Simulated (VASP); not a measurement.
# Al (Pm-3m) in VASP: relaxation of cell and atoms with r2SCAN

Aim: the relaxation of cell and atoms of Al with r2SCAN.

Program: VASP 6.6.1. These are calculated values, not measurements. Logs are shortened: lines on timing, memory, paths and dates and some standing lists are left out, and cuts for length are marked.

### Step 1. The cell of the first run

The structure is cubic, space group Pm-3m (No. 221). The conventional cell has a = 2.630 Å, b = 2.630 Å, c = 2.630 Å, α = 90.00°, β = 90.00°, γ = 90.00°. Within 3.5 Å of Al (site symmetry m-3m) lie 6 Al at 2.63 Å.

This isn't the form of Al at room conditions, which is fcc.

### Step 2. Relaxation of cell and atoms, r2SCAN

Input file POSCAR:

```
Al
1.0
    2.6300000000      0.0000000000      0.0000000000
    0.0000000000      2.6300000000      0.0000000000
    0.0000000000      0.0000000000      2.6300000000
Al
1
Direct
    0.0000000000      0.0000000000      0.0000000000
```

Input file INCAR.step1:

```
PREC = Accurate
ENCUT = 550
ISMEAR = 1
SIGMA = 0.1
LREAL = F
LASPH = T
NELM = 120
GGA = PE
ALGO = Normal
EDIFF = 1E-5
LWAVE = T
LCHARG = F
GGA_COMPAT = F
IBRION = 2
ISIF = 3
EDIFFG = -0.005
NELMIN = 4
NSW = 100
```

Input file INCAR.step2:

```
PREC = Accurate
ENCUT = 550
EDIFF = 1E-7
ISMEAR = 1
SIGMA = 0.1
LREAL = F
LASPH = T
NELM = 120
ALGO = Normal
ISIF = 3
LWAVE = F
LCHARG = F
METAGGA = R2SCAN
LMIXTAU = T
IBRION = 2
NSW = 60
EDIFFG = -0.01
ISTART = 1
GGA_COMPAT = F
NELMIN = 4
```

Input file KPOINTS:

```
regular mesh
0
Gamma
  8 8 8
```

Potentials or basis: VASP PAW PBE potentials, release 64 (Al).

Started as:

```console
$ cat potpaw_PBE.64/Al/POTCAR > POTCAR
$ cp INCAR.step1 INCAR
$ mpirun -np 1 vasp_std > vasp.out
$ cp INCAR.step2 INCAR
$ mpirun -np 1 vasp_std > vasp.out
```

OUTCAR:

```text
PREC = Accurate
   ENCUT = 550
   EDIFF = 1E-7
   ISMEAR = 1
   LREAL = F
   LASPH = T
   NELM = 120
   ISIF = 3
   METAGGA = R2SCAN
   IBRION = 2
   NSW = 60
   EDIFFG = -0.01
   ISTART = 1
   NELMIN = 4

 ion  position               nearest neighbor table
   1  0.000  0.000  0.000-

  LATTYP: Found a simple cubic cell.
 ALAT       =     2.6300000000

  Lattice vectors:

 A1 = (   2.6300000000,   0.0000000000,   0.0000000000)
 A2 = (   0.0000000000,   2.6300000000,   0.0000000000)
 A3 = (   0.0000000000,   0.0000000000,   2.6300000000)

Analysis of symmetry for initial positions (statically):
=====================================================================
 Subroutine PRICEL returns:
 Original cell was already a primitive cell.

 Routine SETGRP: Setting up the symmetry group for a
 simple cubic supercell.

 Subroutine GETGRP returns: Found 48 space group operations
 (whereof 48 operations were pure point group operations)
 out of a pool of 48 trial point group operations.

The static configuration has the point symmetry O_h .

Analysis of symmetry for dynamics (positions and initial velocities):
=====================================================================
 Subroutine PRICEL returns:
 Original cell was already a primitive cell.

 Routine SETGRP: Setting up the symmetry group for a
 simple cubic supercell.

 Subroutine GETGRP returns: Found 48 space group operations
 (whereof 48 operations were pure point group operations)
 out of a pool of 48 trial point group operations.

The dynamic configuration has the point symmetry O_h .

 Subroutine INISYM returns: Found 48 space group operations
 (whereof 48 operations are pure point group operations),
 and found     1 'primitive' translations

----------------------------------------------------------------------------------------

                                     Primitive cell

  volume of cell :      18.1914

  direct lattice vectors                    reciprocal lattice vectors
     2.630000000  0.000000000  0.000000000     0.380228137  0.000000000  0.000000000
     0.000000000  2.630000000  0.000000000     0.000000000  0.380228137  0.000000000
     0.000000000  0.000000000  2.630000000     0.000000000  0.000000000  0.380228137

  length of vectors
     2.630000000  2.630000000  2.630000000     0.380228137  0.380228137  0.380228137

  position of ions in fractional coordinates (direct lattice)
     0.000000000  0.000000000  0.000000000

  ion indices of the primitive-cell ions
   primitive index   ion index
                 1           1

----------------------------------------------------------------------------------------

 KPOINTS: regular mesh

Automatic generation of k-mesh.
 Grid dimensions read from file:
 generate k-points for:    8    8    8

 Generating k-lattice:

  Cartesian coordinates                     Fractional coordinates (reciprocal lattice)
     0.047528517  0.000000000  0.000000000     0.125000000  0.000000000  0.000000000
     0.000000000  0.047528517  0.000000000     0.000000000  0.125000000  0.000000000
     0.000000000  0.000000000  0.047528517     0.000000000  0.000000000  0.125000000

  Length of vectors
     0.047528517  0.047528517  0.047528517

  Shift w.r.t. Gamma in fractional coordinates (k-lattice)
     0.000000000  0.000000000  0.000000000

 Subroutine IBZKPT returns following result:
 ===========================================

 Found     35 irreducible k-points:

 Following reciprocal coordinates:
            Coordinates               Weight
  0.000000  0.000000  0.000000      1.000000
  0.125000  0.000000  0.000000      6.000000
  0.250000  0.000000  0.000000      6.000000
  0.375000  0.000000  0.000000      6.000000
  0.500000  0.000000  0.000000      3.000000
  0.125000  0.125000  0.000000     12.000000
[... 16 lines left out ...]
  0.375000  0.375000  0.125000     24.000000
  0.500000  0.375000  0.125000     24.000000
 [... further k-points ...]
   k-points           NKPTS =     35   k-points in BZ     NKDIM =     35   number of bands    NBANDS=      5
   number of dos      NEDOS =    301   number of ions     NIONS =      1
   total plane-waves  NPLWV =   8000
   dimension x,y,z NGX =    20 NGY =   20 NGZ =   20
   dimension x,y,z NGXF=    40 NGYF=   40 NGZF=   40
   ions per type =               1
   NGX,Y,Z   is equivalent  to a cutoff of  12.64, 12.64, 12.64 a.u.
   NGXF,Y,Z  is equivalent  to a cutoff of  25.28, 25.28, 25.28 a.u.
 SYSTEM =  unknown system
   PREC   = accura    normal or accurate (medium, high low for compatibility)
   ISTART =      1    job   : 0-new  1-cont  2-samecut
   ICHARG =      0    charge: 1-file 2-atom 10-const
   ISPIN  =      1    spin polarized calculation?
   LNONCOLLINEAR =      F non collinear calculations
   LSORBIT =      F    spin-orbit coupling
   LASPH  =      T    aspherical Exc in radial PAW
   ENCUT  =  550.0 eV  40.42 Ry    6.36 a.u.   5.03  5.03  5.03*2*pi/ulx,y,z
   NELM   =    120;   NELMIN=  4; NELMDL=  0     # of ELM steps
   EDIFF  = 0.1E-06   stopping-criterion for ELM
   LREAL  =      F    real-space projection
   EDIFFG = -.1E-01   stopping-criterion for IOM
   NSW    =     60    number of steps for IOM
   IBRION =      2    ionic relax: 0-MD 1-quasi-New 2-CG
   NFREE  =      1    steps in history (QN), initial steepest desc. (CG)
   ISIF   =      3    stress and relaxation
   ISYM   =      2    0-nonsym 1-usesym 2-fastsym
   POTIM  = 0.5000    time-step for ionic-motion
   TEBEG  =    0.0;   TEEND  =   0.0 temperature during run
   PSTRESS=    0.0 pullay stress
   NELECT =       3.0000    total number of electrons
   NUPDOWN=      -1.0000    fix difference up-down
   EMIN   =  10.00;   EMAX   =-10.00  energy-range for DOS
   EFERMI =   0.00;   METHOD = LEGACY
   ISMEAR =     1;   SIGMA  =   0.10  broadening in eV -4-tet -1-fermi 0-gaus
   EFERMI_NEDOS =   21; number of points for ismear=-14 and -15
   IALGO  =     38    algorithm
   IMIX   =      4    mixing-type and parameters
     AMIX     =   0.40;   BMIX     =  1.00
     AMIX_MAG =   1.60;   BMIX_MAG =  1.00
  volume/ion in A,a.u.               =      18.19       122.76
  Fermi-wavevector in a.u.,A,eV,Ry     =   0.897758  1.696517 10.965891  0.805970
  Thomas-Fermi vector in A             =   2.020383
   LORBIT       =      0    0 simple, 1 ext, 2 COOP (PROOUT), +10 PAW based schemes
   METAGGA = R2SCAN    functional components
   LHFCALC =     F    Hartree Fock is set to
   AEXX    =    0.0000 exact exchange contribution
   IVDW    =     0    specifies the selected vdW correction
   LEPSILON=     F    determine dielectric tensor
   LRPA    =     F    only Hartree local field effects (RPA)
 conjugate gradient relaxation of ions
 non-spin polarized calculation
 Methfessel and Paxton  Order N= 1 SIGMA  =   0.10
  energy-cutoff  :      550.00
  volume of cell :       18.19
 maximum number of plane-waves:       554
   NGX = 11   NGY = 11   NGZ = 11

--------------------------------------- Ionic step        1  -------------------------------------------

 number of electron       3.0000000 magnetization

 Free energy of the ion-electron system (eV)
  ---------------------------------------------------
  ext. energy  EPLUGINS =         0.00000000
  ---------------------------------------------------
  free energy    TOTEN  =        -6.28071142 eV

  energy without entropy =       -6.28060496  energy(sigma->0) =       -6.28067594

------------------------ aborting loop because EDIFF is reached ----------------------------------------

  FORCE on cell =-STRESS in cart. coord.  units (eV):
  Direction    XX          YY          ZZ          XY          YZ          ZX
  --------------------------------------------------------------------------------------
  -------------------------------------------------------------------------------------
  Total        0.6218117      0.6218117      0.6218117      0.0000000      0.0000000     -0.0000000
  in kB       54.7648869     54.7648869     54.7648869      0.0000000      0.0000000     -0.0000000
  external PRESSURE =      54.7648869 kB  Pullay stress =       0.0000000 kB
[... 55 lines left out ...]
  energy  without entropy=       -6.3010170236  energy(sigma->0) =       -6.30136425

--------------------------------------- Ionic step        3  -------------------------------------------

 number of electron       3.0000000 magnetization

 Free energy of the ion-electron system (eV)
  ---------------------------------------------------
  ext. energy  EPLUGINS =         0.00000000
  ---------------------------------------------------
  free energy    TOTEN  =        -6.30235155 eV

  energy without entropy =       -6.30199443  energy(sigma->0) =       -6.30223251

 E-fermi :   5.9054     XC(G=0): -10.1189

 val. band max:        5.8589957276   @ k =   0.3750   0.3750   0.0000
 cond. band min:       5.9304603189   @ k =   0.5000   0.5000   0.0000
 fundamental gap:      0.0714645913
 Fermi energy:         5.9054110429

 k-point     1 :       0.0000    0.0000    0.0000
  band No.  band energies     occupation
      1      -4.4196      2.00000
      2      14.3731      0.00000
      3      14.3731      0.00000
      4      15.9037      0.00000
      5      15.9037      0.00000

 k-point     2 :       0.1250    0.0000    0.0000
  band No.  band energies     occupation
      1      -4.0840      2.00000
      2      11.0390      0.00000
      3      14.6551      0.00000
      4      16.1853      0.00000
      5      16.1853      0.00000
[... 169 lines left out ...]
 k-point    24 :       0.5000    0.3750    0.1250
  band No.  band energies     occupation
      1       3.6581      2.00000
      2       4.3656      2.00000
      3       8.6310      0.00000
      4      10.3642      0.00000
      5      19.1422      0.00000

 [... further k-points ...]

------------------------ aborting loop because EDIFF is reached ----------------------------------------

  FORCE on cell =-STRESS in cart. coord.  units (eV):
  Direction    XX          YY          ZZ          XY          YZ          ZX
  --------------------------------------------------------------------------------------
  -------------------------------------------------------------------------------------
  Total       -0.0000618     -0.0000618     -0.0000618      0.0000000     -0.0000000      0.0000000
  in kB       -0.0050594     -0.0050594     -0.0050594      0.0000000     -0.0000000      0.0000000
  external PRESSURE =      -0.0050594 kB  Pullay stress =       0.0000000 kB
[... 16 lines left out ...]
  FREE ENERGIE OF THE ION-ELECTRON SYSTEM (eV)
  ---------------------------------------------------
  free  energy   TOTEN  =        -6.3023515525 eV

  energy  without entropy=       -6.3019944283  energy(sigma->0) =       -6.30223251

 reached required accuracy - stopping structural energy minimisation
```

Wall time 29 s (1 thread of Intel Xeon 8481C, shared host); peak memory 0.12 GiB.

Results:

* Free energy: -6.3024 eV
* Relaxed volume: 19.58 Å³/atom
* Relaxed cell: a = 2.695 Å, b = 2.695 Å, c = 2.695 Å, α = 90.00°, β = 90.00°, γ = 90.00°
* Space group after relaxing (to 0.1 Å): Pm-3m (No. 221)
* Energy gained by relaxing: 21.6 meV/atom
* Ionic steps: 3
* Pressure after relaxing: 0.0 GPa
* Band gap on the k mesh: zero (an odd number of electrons rules out a gap without spin polarisation)

Step by step:
```tsv
step	energy change (eV)	largest force (eV/Å)	pressure (GPa)	volume (Å³)
1	0.0000	0.0000	5.48	18.19
2	-0.0208	0.0000	-0.82	19.88
3	-0.0216	0.0000	0.00	19.58
```

Final structure:
```
Al
1.0
     2.69513    0.00000    0.00000
     0.00000    2.69513    0.00000
     0.00000    0.00000    2.69513
Al
1
Direct
  0.00000 0.00000 0.00000
```

Levels at points of the mesh, in eV from the Fermi level:
```csv
k point,band 1,band 2,band 3,band 4,band 5
"(0.00, 0.00, 0.00)",-10.33,8.47,8.47,10.00,10.00
"(0.50, 0.00, 0.00)",-5.51,-4.52,11.28,13.95,13.95
"(0.50, 0.50, 0.00)",-0.66,-0.66,0.03,2.32,18.05
"(0.50, 0.50, 0.50)",3.17,3.17,3.17,5.80,5.80
```

Caveat: the PAW data sets were made with another functional, which shifts forces and pressure a little.

The gap in the log of VASP goes by the Fermi energy; the results here count the filled bands.